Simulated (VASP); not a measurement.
**SiGeS4: single point with r2SCAN+rVV10**

The system is SiGeS4.

```xyz
6
Lattice="4.0842 -4.0100 0.0000 4.0842 4.0100 0.0000 0.0000 0.0000 3.3871" Properties=species:S:1:pos:R:3 pbc="T T T"
Si    4.0842    0.0000    1.6936
Ge    0.0000    0.0000    0.0000
S     5.5730    0.0000    0.0000
S     4.0842   -2.4428    1.6936
S     4.0842    2.4428    1.6936
S     2.5953    0.0000    0.0000
```

```json
{"Program": "VASP 6.6.1", "Task": "single point", "Functional": "r2SCAN", "Dispersion": "rVV10", "Potentials or basis": "VASP PAW PBE potentials, release 64 (Si, Ge_d, S)", "Cutoff": "550 eV", "k mesh": "4 × 4 × 8", "Occupations": "fermi-dirac, width 0.03 eV", "Spin": "no spin polarisation"}
```

- Pressure: -0.1 GPa
- Largest force: 0.011 eV/Å
- Band gap on the k mesh: 0.13 eV (least direct gap 0.52 eV)

Forces on the atoms (eV/Å):
```
Si   0.000  0.000  0.000
Ge   0.000  0.000  0.000
S   -0.011  0.000  0.000
S    0.000 -0.001  0.000
S    0.000  0.001  0.000
S    0.011  0.000  0.000
```

Stress tensor (GPa, compression positive):
```
-0.14  0.00  0.00
 0.00 -0.03  0.00
 0.00  0.00 -0.09
```

Levels at points of the mesh, in eV from the valence-band top:
```tsv
k point	band 17	band 18	band 19	band 20	band 21	band 22	band 23	band 24	band 25	band 26
(0.00, 0.00, 0.00)	-1.89	-1.53	-0.65	-0.64	-0.54	0.13	1.42	3.52	3.90	4.31
(0.50, 0.00, 0.00)	-2.91	-1.78	-1.29	-1.13	-1.13	1.07	1.69	3.16	3.66	4.50
(0.50, 0.50, 0.00)	-2.06	-1.97	-1.94	-1.70	-1.62	0.55	1.52	4.40	4.53	4.88
(0.00, 0.00, 0.50)	-3.58	-2.41	-2.37	-2.22	-2.17	0.51	1.31	4.71	5.52	6.35
(0.50, 0.00, 0.50)	-3.02	-1.72	-1.46	-1.45	-1.42	1.55	2.26	2.37	2.54	5.68
(0.50, 0.50, 0.50)	-3.46	-2.00	-1.86	-1.36	-1.13	0.27	1.01	4.54	4.66	5.07
```

Wall time 15 min on 1 thread of Intel Xeon 8259CL (shared host), peak memory 0.57 GiB.

Caveat: semilocal functionals underestimate gaps, and a narrow one can read as zero; the PAW data sets were made with another functional, which shifts forces and pressure a little. A k mesh can miss the band edges.
